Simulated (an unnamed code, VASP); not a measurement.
**One calculation of O, two programs**

```
CELL_PARAMETERS angstrom
9.00000 0.00000 0.00000
0.00000 9.50000 0.00000
0.00000 0.00000 10.00000
ATOMIC_POSITIONS crystal
O 0.50000 0.50000 0.43975
O 0.50000 0.50000 0.56025
```

Alike in both runs: functional r2SCAN; k mesh 1 × 1 × 1; occupations gaussian, width 0.02 eV; collinear spin.

The unnamed code relaxed the structure, and its values are those at the end. VASP's run is a single point on that final structure, the one shown.

```csv
,VASP,unnamed code
version,VASP 6.6.1,unnamed code
potentials or method,"VASP PAW PBE potentials, release 64 (O), cutoff 520 eV","plane waves, PAW"
valence electrons in the cell,12,12
```

|  | VASP | unnamed code | unnamed code less VASP |
| --- | --- | --- | --- |
| rms of the force components (eV/Å) | 0.857 | 0.014 | -0.8429 |
| net moment per atom (μB) | 1.00 | 1.00 | 0.000 |
| size of the moment on the site where the two differ most (μB) | 0.83 | 0.57 | -0.258 |

VASP's potentials were made for PBE, not for r2SCAN. Site moments also hang on the region over which each program counts them. One of these differences is far larger than is usual between the two programs; its cause wasn't traced. The unnamed code's warnings: end state compared, stress scf threshold loose.

Noted on VASP's run: the standard files for N, O and F lose accuracy on very short bonds.
